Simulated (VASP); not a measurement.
# Sb (P6/mmm) in VASP: further runs

The runs below take Sb through single point, with PBE.

All numbers are computed with VASP 6.6.1; they aren't measurements. Logs are shortened: lines on timing, memory, paths and dates and some standing lists are left out, and cuts for length are marked.

## 1. The cell of the first run

It takes space group P6/mmm (No. 191, hexagonal). The conventional cell has a = 3.052 Å, b = 3.052 Å, c = 2.870 Å, α = 90.00°, β = 90.00°, γ = 120.00°. Sb (site symmetry 6/mmm) has 8 Sb at 2.87 to 3.05 Å within 3.8 Å.

This isn't the form of Sb at room conditions, which is rhombohedral.

## 2. Single point, PBE

Input file INCAR:

```
SYSTEM = Sb
  PREC = Accurate
  ENCUT = 500
  EDIFF = 1E-6
  ISMEAR = -1
  SIGMA = 0.08
  LREAL = .FALSE.
  LASPH = .TRUE.
  NELM = 120
  ALGO = Normal
  ISIF = 2
  LWAVE = .FALSE.
  LCHARG = .FALSE.
  GGA = PE
  NBANDS = 8
  GGA_COMPAT = .FALSE.
```

Input file KPOINTS:

```
Automatic mesh
0
G
  14 14 13
  0 0 0
```

Input file POSCAR:

```
Sb
1.0
    3.0517192068      0.0000000000      0.0000000000
   -1.5258596034      2.6428663583      0.0000000000
    0.0000000000      0.0000000000      2.8699486210
Sb
1
Direct
    0.0000000000      0.0000000000      0.0000000000
```

Potentials or basis: VASP PAW PBE potentials, release 64 (Sb).

Started as:

```sh
$ cat potpaw_PBE.64/Sb/POTCAR > POTCAR
$ mpirun -np 1 vasp_std > vasp.out
```

OUTCAR:

```text
SYSTEM = Sb
   PREC = Accurate
   ENCUT = 500
   EDIFF = 1E-6
   ISMEAR = -1
   LREAL = .FALSE.
   LASPH = .TRUE.
   NELM = 120
   ISIF = 2
   GGA = PE

 ion  position               nearest neighbor table
   1  0.000  0.000  0.000-

  LATTYP: Found a hexagonal cell.
 ALAT       =     3.0517192068
 C/A-ratio  =     0.9404366610

  Lattice vectors:

 A1 = (   3.0517192068,   0.0000000000,   0.0000000000)
 A2 = (  -1.5258596034,   2.6428663583,   0.0000000000)
 A3 = (   0.0000000000,   0.0000000000,   2.8699486210)

Analysis of symmetry for initial positions (statically):
=====================================================================
 Subroutine PRICEL returns:
 Original cell was already a primitive cell.

 Routine SETGRP: Setting up the symmetry group for a
 hexagonal supercell.

 Subroutine GETGRP returns: Found 24 space group operations
 (whereof 24 operations were pure point group operations)
 out of a pool of 24 trial point group operations.

The static configuration has the point symmetry D_6h.

Analysis of symmetry for dynamics (positions and initial velocities):
=====================================================================
 Subroutine PRICEL returns:
 Original cell was already a primitive cell.

 Routine SETGRP: Setting up the symmetry group for a
 hexagonal supercell.

 Subroutine GETGRP returns: Found 24 space group operations
 (whereof 24 operations were pure point group operations)
 out of a pool of 24 trial point group operations.

The dynamic configuration has the point symmetry D_6h.

 Subroutine INISYM returns: Found 24 space group operations
 (whereof 24 operations are pure point group operations),
 and found     1 'primitive' translations

----------------------------------------------------------------------------------------

                                     Primitive cell

  volume of cell :      23.1470

  direct lattice vectors                    reciprocal lattice vectors
     3.051719207  0.000000000  0.000000000     0.327684145  0.189188530  0.000000000
    -1.525859603  2.642866358  0.000000000     0.000000000  0.378377059  0.000000000
     0.000000000  0.000000000  2.869948621     0.000000000  0.000000000  0.348438294

  length of vectors
     3.051719207  3.051719207  2.869948621     0.378377059  0.378377059  0.348438294

  position of ions in fractional coordinates (direct lattice)
     0.000000000  0.000000000  0.000000000

  ion indices of the primitive-cell ions
   primitive index   ion index
                 1           1

----------------------------------------------------------------------------------------

 KPOINTS: Automatic mesh

Automatic generation of k-mesh.
 Grid dimensions read from file:
 generate k-points for:   14   14   13

 Generating k-lattice:

  Cartesian coordinates                     Fractional coordinates (reciprocal lattice)
     0.023406010  0.013513466  0.000000000     0.071428571  0.000000000  0.000000000
     0.000000000  0.027026933  0.000000000     0.000000000  0.071428571  0.000000000
     0.000000000  0.000000000  0.026802946     0.000000000  0.000000000  0.076923077

  Length of vectors
     0.027026933  0.027026933  0.026802946

  Shift w.r.t. Gamma in fractional coordinates (k-lattice)
     0.000000000  0.000000000  0.000000000

 Subroutine IBZKPT returns following result:
 ===========================================

 Found    168 irreducible k-points:

 Following reciprocal coordinates:
            Coordinates               Weight
  0.000000  0.000000  0.000000      1.000000
  0.071429  0.000000  0.000000      6.000000
  0.142857  0.000000  0.000000      6.000000
  0.214286  0.000000  0.000000      6.000000
  0.285714  0.000000  0.000000      6.000000
  0.357143  0.000000  0.000000      6.000000
[... 16 lines left out ...]
  0.285714  0.285714  0.000000      6.000000
  0.357143  0.285714  0.000000      6.000000
 [... further k-points ...]
   k-points           NKPTS =    168   k-points in BZ     NKDIM =    168   number of bands    NBANDS=      8
   number of dos      NEDOS =    301   number of ions     NIONS =      1
   total plane-waves  NPLWV =  13824
   dimension x,y,z NGX =    24 NGY =   24 NGZ =   24
   dimension x,y,z NGXF=    48 NGYF=   48 NGZF=   48
   ions per type =               1
   NGX,Y,Z   is equivalent  to a cutoff of  13.07, 13.07, 13.90 a.u.
   NGXF,Y,Z  is equivalent  to a cutoff of  26.15, 26.15, 27.80 a.u.
 SYSTEM =  Sb
   PREC   = accura    normal or accurate (medium, high low for compatibility)
   ISTART =      0    job   : 0-new  1-cont  2-samecut
   ICHARG =      2    charge: 1-file 2-atom 10-const
   ISPIN  =      1    spin polarized calculation?
   LNONCOLLINEAR =      F non collinear calculations
   LSORBIT =      F    spin-orbit coupling
   LASPH  =      T    aspherical Exc in radial PAW
   ENCUT  =  500.0 eV  36.75 Ry    6.06 a.u.   5.56  5.56  5.23*2*pi/ulx,y,z
   NELM   =    120;   NELMIN=  2; NELMDL= -5     # of ELM steps
   EDIFF  = 0.1E-05   stopping-criterion for ELM
   LREAL  =      F    real-space projection
   EDIFFG = 0.1E-04   stopping-criterion for IOM
   NSW    =      0    number of steps for IOM
   IBRION =     -1    ionic relax: 0-MD 1-quasi-New 2-CG
   NFREE  =      0    steps in history (QN), initial steepest desc. (CG)
   ISIF   =      2    stress and relaxation
   ISYM   =      2    0-nonsym 1-usesym 2-fastsym
   POTIM  = 0.5000    time-step for ionic-motion
   TEBEG  =    0.0;   TEEND  =   0.0 temperature during run
   PSTRESS=    0.0 pullay stress
   NELECT =       5.0000    total number of electrons
   NUPDOWN=      -1.0000    fix difference up-down
   EMIN   =  10.00;   EMAX   =-10.00  energy-range for DOS
   EFERMI =   0.00;   METHOD = LEGACY
   ISMEAR =    -1;   SIGMA  =   0.08  broadening in eV -4-tet -1-fermi 0-gaus
   EFERMI_NEDOS =   21; number of points for ismear=-14 and -15
   IALGO  =     38    algorithm
   IMIX   =      4    mixing-type and parameters
     AMIX     =   0.40;   BMIX     =  1.00
     AMIX_MAG =   1.60;   BMIX_MAG =  1.00
  volume/ion in A,a.u.               =      23.15       156.20
  Fermi-wavevector in a.u.,A,eV,Ry     =   0.982276  1.856232 13.127801  0.964866
  Thomas-Fermi vector in A             =   2.113346
   LORBIT       =      0    0 simple, 1 ext, 2 COOP (PROOUT), +10 PAW based schemes
   GGA     = PE    functional components
   LHFCALC =     F    Hartree Fock is set to
   AEXX    =    0.0000 exact exchange contribution
   IVDW    =     0    specifies the selected vdW correction
   LEPSILON=     F    determine dielectric tensor
   LRPA    =     F    only Hartree local field effects (RPA)
 non-spin polarized calculation
  energy-cutoff  :      500.00
  volume of cell :       23.15
 maximum number of plane-waves:       602
 NGX is ok and might be reduce to    24

 number of electron       5.0000000 magnetization

 Free energy of the ion-electron system (eV)
  ---------------------------------------------------
  ext. energy  EPLUGINS =         0.00000000
  ---------------------------------------------------
  free energy    TOTEN  =        -3.65967919 eV

  energy without entropy =       -3.64954810  energy(sigma->0) =       -3.65461364

 E-fermi :  10.7768     XC(G=0): -10.8218

 val. band max:       10.6770230731   @ k =   0.3571   0.2143   0.4615
 cond. band min:      10.7924377832   @ k =   0.2143   0.2143   0.3077
 fundamental gap:      0.1154147101
 Fermi energy:        10.7768009337

 k-point     1 :       0.0000    0.0000    0.0000
  band No.  band energies     occupation
      1      -3.7596      2.00000
      2      14.5323      0.00000
      3      16.3404      0.00000
      4      16.3404      0.00000
      5      17.9995      0.00000
      6      21.0727      0.00000
      7      21.2023      0.00000
      8      21.2023      0.00000

 k-point     2 :       0.0714    0.0000    0.0000
  band No.  band energies     occupation
      1      -3.6467      2.00000
      2      14.6526      0.00000
      3      15.1558      0.00000
      4      15.9570      0.00000
      5      18.2445      0.00000
      6      19.7378      0.00000
      7      21.7007      0.00000
      8      22.8276      0.00000

 k-point     3 :       0.1429    0.0000    0.0000
  band No.  band energies     occupation
      1      -3.3085      2.00000
      2      12.9415      0.00000
      3      15.0083      0.00000
      4      15.1225      0.00000
      5      18.1853      0.00000
      6      19.1583      0.00000
      7      22.8775      0.00000
      8      24.1501      0.00000

 k-point     4 :       0.2143    0.0000    0.0000
  band No.  band energies     occupation
      1      -2.7472      2.00000
      2      10.5670      1.86452
      3      14.2205      0.00000
      4      15.5818      0.00000
      5      17.6118      0.00000
      6      19.4005      0.00000
      7      24.3400      0.00000
      8      25.7018      0.00000

 k-point     5 :       0.2857    0.0000    0.0000
  band No.  band energies     occupation
      1      -1.9703      2.00000
      2       8.2804      2.00000
      3      13.4270      0.00000
      4      16.3372      0.00000
      5      17.0705      0.00000
      6      19.9327      0.00000
      7      25.8923      0.00000
      8      26.0596      0.00000
[... 177 lines left out ...]
 k-point    22 :       0.3571    0.2143    0.0000
  band No.  band energies     occupation
      1       1.0799      2.00000
      2       4.6242      2.00000
      3       7.8716      2.00000
      4      18.8443      0.00000
      5      21.4296      0.00000
      6      22.8018      0.00000
      7      23.6717      0.00000
      8      24.1184      0.00000

 k-point    23 :       0.2857    0.2857    0.0000
  band No.  band energies     occupation
      1       1.0926      2.00000
      2       5.3135      2.00000
      3       6.8541      2.00000
      4      18.9078      0.00000
      5      22.1376      0.00000
      6      23.8922      0.00000
      7      23.9427      0.00000
      8      24.1018      0.00000

 k-point    24 :       0.3571    0.2857    0.0000
  band No.  band energies     occupation
      1       1.5411      2.00000
      2       5.0657      2.00000
      3       6.3150      2.00000
      4      19.2001      0.00000
      5      22.7835      0.00000
      6      23.5522      0.00000
      7      23.9362      0.00000
      8      24.5455      0.00000

 [... further k-points ...]

------------------------ aborting loop because EDIFF is reached ----------------------------------------

  FORCE on cell =-STRESS in cart. coord.  units (eV):
  Direction    XX          YY          ZZ          XY          YZ          ZX
  --------------------------------------------------------------------------------------
  -------------------------------------------------------------------------------------
  Total        3.1993752      3.1993752      3.2221176      0.0000000     -0.0000000     -0.0000000
  in kB      221.4531497    221.4531497    223.0273238      0.0000000     -0.0000000     -0.0000000
  external PRESSURE =     221.9778744 kB  Pullay stress =       0.0000000 kB

 VOLUME and BASIS-vectors are now :
 -----------------------------------------------------------------------------
  energy-cutoff  :      500.00
  volume of cell :       23.15
      direct lattice vectors                 reciprocal lattice vectors
     3.051719207  0.000000000  0.000000000     0.327684145  0.189188530  0.000000000
    -1.525859603  2.642866358  0.000000000     0.000000000  0.378377059  0.000000000
     0.000000000  0.000000000  2.869948621     0.000000000  0.000000000  0.348438294

 POSITION                                       TOTAL-FORCE (eV/Angst)
 -----------------------------------------------------------------------------------
      0.00000      0.00000      0.00000         0.000000      0.000000      0.000000
 -----------------------------------------------------------------------------------
    total drift:                                0.000000      0.000000      0.000000

  FREE ENERGIE OF THE ION-ELECTRON SYSTEM (eV)
  ---------------------------------------------------
  free  energy   TOTEN  =        -3.6596791851 eV

  energy  without entropy=       -3.6495480978  energy(sigma->0) =       -3.65461364
```

Wall time 11 s (1 thread of Intel Xeon 8481C, shared host); peak memory 0.16 GiB.

What came out:

```
Free energy            : -3.6597 eV
Pressure               : 22.2 GPa
Band gap on the k mesh : zero (an odd number of electrons rules out a gap without spin polarisation)
```

Stress tensor (GPa, compression positive):
```
22.15  0.00  0.00
 0.00 22.15  0.00
 0.00  0.00 22.30
```

Levels at points of the mesh, in eV from the Fermi level:
```
           k point  band 1  band 2  band 3  band 4  band 5  band 6
(0.00, 0.00, 0.00)  -14.54    3.76    5.56    5.56    7.22   10.30
(0.50, 0.00, 0.00)  -10.09   -7.19    1.54    5.58    7.60   11.49
```

Caveat: the cell stands under pressure; spin-orbit coupling is left out, which moves the levels of the heavy elements; an odd number of electrons without spin polarisation forces a metal; a magnetic or distorted state may lie lower.

## 3. Single point, PBE

Input file INCAR:

```
ALGO     = Normal         # electronic algorithm
EDIFF    = 1E-6           # SCF threshold, eV
ENCUT    = 500            # plane-wave cutoff, eV
GGA      = PE             # functional
GGA_COMPAT= False        
ISIF     = 2              # what is computed and relaxed
ISMEAR   = -1             # smearing method
LASPH    = True           # aspherical terms in the spheres
LCHARG   = True           # write CHGCAR
LELF     = True           # ELF
LREAL    = False          # projectors in reciprocal space
LVHAR    = True         
LWAVE    = False          # write WAVECAR
NBANDS   = 14             # bands
NELM     = 120            # most SCF steps
PREC     = Accurate       # precision mode
SIGMA    = 0.08           # smearing width, eV
```

Input file KPOINTS:

```
k-points
0
Gamma
  7 7 10
```

Input file POSCAR:

```
Sb
1.0
    5.0585289194      0.0000000000      0.0000000000
   -2.5292644597      4.3808145500      0.0000000000
    0.0000000000      0.0000000000      2.9820348788
Sb
3
Direct
    0.0000000000      0.0000000000      0.0000000000
    0.3333333333      0.6666666667      0.5000000000
    0.6666666667      0.3333333333      0.5000000000
```

Potentials or basis: VASP PAW PBE potentials, release 64 (Sb).

Started as:

```sh
$ cat potpaw_PBE.64/Sb/POTCAR > POTCAR
$ mpirun -np 1 vasp_std > vasp.out
```

Run time: 30 s. Hardware: 1 thread of Intel Xeon 8481C, shared host; peak memory 0.2 GiB.

The run converged. Its results:

```
Free energy            : -10.7504 eV
Pressure               : 22.0 GPa
Band gap on the k mesh : zero (an odd number of electrons rules out a gap without spin polarisation)
```

Levels at points of the mesh, in eV from the Fermi level:
| k point | band 4 | band 5 | band 6 | band 7 | band 8 | band 9 | band 10 | band 11 | band 12 | band 13 |
| --- | --- | --- | --- | --- | --- | --- | --- | --- | --- | --- |
| (0.00, 0.00, 0.00) | -5.17 | -5.17 | -4.91 | -4.91 | 2.04 | 5.95 | 6.84 | 6.84 | 7.68 | 7.73 |
| (0.00, 0.00, 0.50) | -3.61 | -3.31 | -2.83 | -2.73 | -2.73 | -0.99 | -0.99 | 0.10 | 0.10 | 2.60 |

Caveat: the cell stands under pressure; spin-orbit coupling is left out, which moves the levels of the heavy elements; an odd number of electrons without spin polarisation forces a metal; a magnetic or distorted state may lie lower.

(Part 1 of 2 ends here.)

The gap in the log of VASP goes by the Fermi energy; the results here count the filled bands.